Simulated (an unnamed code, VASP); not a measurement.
## One calculation of Sb4C3, two programs

File INCAR:

```
SYSTEM = Sb4C3
  PREC = Accurate
  ENCUT = 600
  EDIFF = 1E-6
  ISMEAR = 0
  SIGMA = 0.1
  LREAL = .False.
  LASPH = .True.
  NELM = 100
  ALGO = Normal
  ISIF = 3
  LWAVE = .False.
  LCHARG = .False.
  GGA = PE
  IBRION = 2
  NSW = 100
  EDIFFG = -0.01
```

File KPOINTS:

```
regular mesh
0
Gamma
  6 6 6
  0 0 0
```

Contents of POSCAR:

```
Sb4C3
1.0
    0.0000000000      5.0864622461      5.0864622461
    5.0864622461      0.0000000000      5.0864622461
    5.0864622461      5.0864622461      0.0000000000
Sb C
4 3
Direct
    0.8759848825      0.3720453524      0.8759848825
    0.8759848825      0.8759848825      0.8759848825
    0.3720453524      0.8759848825      0.8759848825
    0.8759848825      0.8759848825      0.3720453524
    0.0000000000      0.0000000000      0.0000000000
    0.2500000000      0.2500000000      0.2500000000
    0.7500000000      0.7500000000      0.7500000000
```

Input for the unnamed code:

```yaml
crystal:
  lattice:
    - [0.0, 5.0864622461, 5.0864622461]
    - [5.0864622461, 0.0, 5.0864622461]
    - [5.0864622461, 5.0864622461, 0.0]
  atoms:
    - { symbol: Sb, position: [0.8759848825, 0.3720453524, 0.8759848825] }
    - { symbol: Sb, position: [0.8759848825, 0.8759848825, 0.8759848825] }
    - { symbol: Sb, position: [0.3720453524, 0.8759848825, 0.8759848825] }
    - { symbol: Sb, position: [0.8759848825, 0.8759848825, 0.3720453524] }
    - { symbol: C, position: [0.0, 0.0, 0.0] }
    - { symbol: C, position: [0.25, 0.25, 0.25] }
    - { symbol: C, position: [0.75, 0.75, 0.75] }
basis:
  ecutwfc: 420
kpoints:
  mp_grid: { grid: [6, 6, 6] }
hamiltonian:
  xc: pbe
scf:
  occupations: { method: gaussian, width: 0.1 }
output:
  forces: true
  stress: true
  eigenvalues: true
relax:
  adjacent_minimum: "off"
  f_tol: 0.01
  max_steps: 80
  cell: { stress_tol: 0.05 }
```

Alike in both runs: task relaxation of cell and atoms; functional PBE; k mesh 6 × 6 × 6; occupations gaussian, width 0.1 eV; no spin polarisation.

|  | VASP | unnamed code |
| --- | --- | --- |
| version | VASP 6.6.1 | unnamed code |
| potentials or method | VASP PAW PBE potentials, release 64 (Sb, C) | scalar-relativistic, plane waves, PAW |
| plane-wave cutoff (eV) | 600 | 420 |
| valence electrons in the cell | 32 | 72 |

```tsv
	VASP	unnamed code	unnamed code less VASP
gap on the k mesh at the Fermi level, each at its own relaxed structure (eV)	none	none	-
relaxed volume (Å³/atom)	37.91	37.78	-0.125
relaxed length of the cell vector where the two differ most in proportion (Å)	7.213	7.205	-0.0079
```

A gap of «none» marks a metal or a gap that the smearing closes. VASP's potentials hold 32 valence electrons a cell and the unnamed code's 72, so a difference there can come from the potentials and not from the codes.

Spin-orbit coupling is off throughout.

How long it took:

|  | unnamed code | VASP |
| --- | --- | --- |
| wall time | 54 s | not given |
| run on | 1 thread | 1 core |
| processor | Intel Xeon Platinum 8488C (Sapphire Rapids) | Intel Xeon Platinum 8259CL (Skylake/Cascade Lake) |
| launch command | `dft run input.yaml --threads 1 --pin off --max-ram 2048MiB --backend cpu --events-out ev --progress --plain --runs-dir out` | `mpirun -np 1 vasp_std > vasp.out` |

Each run was timed once on a shared host, so it is rough. The unnamed code's time covers its whole relaxation, of 3 steps. The unnamed code was a development build.
